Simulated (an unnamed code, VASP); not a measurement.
One calculation of LiCuCl3, two programs

The input POSCAR:

```
LiCuCl3
1.0
    6.6259976206      0.0000000000      0.0000000000
   -3.3129988103      5.7382822649      0.0000000000
    0.0000000000      0.0000000000      5.8975236698
Li Cu Cl
2 2 6
Direct
    0.3333333333      0.6666666667      0.7500000000
    0.6666666667      0.3333333333      0.2500000000
    0.0000000000      0.0000000000      0.0000000000
    0.0000000000      0.0000000000      0.5000000000
    0.8322001648      0.6644003297      0.7500000000
    0.3355996703      0.1677998352      0.7500000000
    0.8322001648      0.1677998352      0.7500000000
    0.1677998352      0.3355996703      0.2500000000
    0.6644003297      0.8322001648      0.2500000000
    0.1677998352      0.8322001648      0.2500000000
```

INCAR.step1

```
SYSTEM = LiCuCl3
PREC = Accurate
ENCUT = 520
ISMEAR = 0
SIGMA = 0.1
LREAL = .False.
LASPH = .True.
NELM = 150
ISPIN = 2
MAGMOM = 0 0 1 1 0 0 0 0 0 0
LMAXMIX = 4
NBANDS = 50
GGA = PE
ALGO = Normal
EDIFF = 1E-4
LWAVE = .True.
LCHARG = .False.
KPAR = 4
```

File INCAR.step2:

```
SYSTEM = LiCuCl3
PREC = Accurate
ENCUT = 520
EDIFF = 1E-6
ISMEAR = 0
SIGMA = 0.1
LREAL = .False.
LASPH = .True.
NELM = 150
ALGO = Normal
ISIF = 2
LWAVE = .False.
LCHARG = .False.
ISPIN = 2
MAGMOM = 0 0 1 1 0 0 0 0 0 0
LORBIT = 11
LMAXMIX = 4
METAGGA = R2SCAN
LMIXTAU = .True.
NBANDS = 50
ISTART = 1
KPAR = 4
```

File KPOINTS:

```
regular mesh
0
Gamma
  6 6 8
  0 0 0
```

Input for the unnamed code:

```yaml
crystal:
  lattice:
    - [6.6259976206, 0.0, 0.0]
    - [-3.3129988103, 5.7382822649, 0.0]
    - [0.0, 0.0, 5.8975236698]
  atoms:
    - { symbol: Li, position: [0.3333333333, 0.6666666667, 0.75] }
    - { symbol: Li, position: [0.6666666667, 0.3333333333, 0.25] }
    - { symbol: Cu, position: [0.0, 0.0, 0.0], spin: 1.0 }
    - { symbol: Cu, position: [0.0, 0.0, 0.5], spin: 1.0 }
    - { symbol: Cl, position: [0.8322001648, 0.6644003297, 0.75] }
    - { symbol: Cl, position: [0.3355996703, 0.1677998352, 0.75] }
    - { symbol: Cl, position: [0.8322001648, 0.1677998352, 0.75] }
    - { symbol: Cl, position: [0.1677998352, 0.3355996703, 0.25] }
    - { symbol: Cl, position: [0.6644003297, 0.8322001648, 0.25] }
    - { symbol: Cl, position: [0.1677998352, 0.8322001648, 0.25] }
basis:
  ecutwfc: 500
kpoints:
  mp_grid: { grid: [6, 6, 8] }
  band_path:
    path:
      - [[0.0, 0.0, 0.0], [0.5, 0.0, 0.0], [0.33333333, 0.33333333, 0.0], [0.0, 0.0, 0.0], [0.0, 0.0, 0.5], [0.5, 0.0, 0.5], [0.33333333, 0.33333333, 0.5], [0.0, 0.0, 0.5]]
      - [[0.5, 0.0, 0.5], [0.5, 0.0, 0.0]]
      - [[0.33333333, 0.33333333, 0.5], [0.33333333, 0.33333333, 0.0]]
    npoints: 14
hamiltonian:
  xc: r2scan
scf:
  occupations: { method: gaussian, width: 0.1 }
  n_extra_bands: 25
output:
  forces: true
  stress: true
  eigenvalues: true
  populations: true
  dos: { projected: true, de: 0.02, nscf_kmesh: { grid: [8, 8, 10] } }
  bader: true
  write_density: true
  write_potential: true
  elf: true
  volumetric_format: npy
magnetization:
  spin_polarized: true
```

Alike in both runs: task single point; functional r2SCAN; k mesh 6 × 6 × 8; occupations gaussian, width 0.1 eV; collinear spin.

|  | VASP | unnamed code |
| --- | --- | --- |
| version | VASP 6.6.1 | unnamed code |
| potentials or method | VASP PAW PBE potentials, release 64 (Li_sv, Cu, Cl) | scalar-relativistic, plane waves, PAW |
| plane-wave cutoff (eV) | 520 | 500 |
| valence electrons in the cell | 70 | 86 |

```csv
,VASP,unnamed code,unnamed code less VASP
gap on the k mesh at the Fermi level (eV),none,none,-
rms of the force components (eV/Å),0.072,0.078,+0.0066
net moment per atom (μB),0.20,0.20,0.000
size of the moment on the site where the two differ most (μB),0.54,0.56,+0.020
```

VASP's potentials were made for PBE, not for r2SCAN. Site moments also hang on the region over which each program counts them. Atom by atom the forces differ by 0.007 eV/Å (rms over components). A gap of «none» marks a metal or a gap that the smearing closes. With one functional, cell and mesh, what is left measures potentials, basis and numerics. VASP's potentials hold 70 valence electrons a cell and the unnamed code's 86, so a difference there can come from the potentials and not from the codes. The unnamed code's warnings: k point list ram cut, stability check not made.

Noted on VASP's run: the cutoff is under 1.25 times that of the potentials, so the pressure is a little rough.

Cost of the runs:

|  | unnamed code | VASP |
| --- | --- | --- |
| wall time | 21 min | not given |
| run on | 1 thread | 4 cores (one MPI rank each) |
| processor | Arm Neoverse N1 | Intel Xeon 6975P-C (Granite Rapids) |
| launch command | `dft run input.yaml --threads 1 --pin off --max-ram 2560MiB --backend cpu --events-out ev --progress --plain --runs-dir out` | `mpirun -np 4 vasp_std > vasp.out` |

Each run was timed once on a shared host, so it is rough. A time includes anything else that the run computed. The unnamed code was a development build.
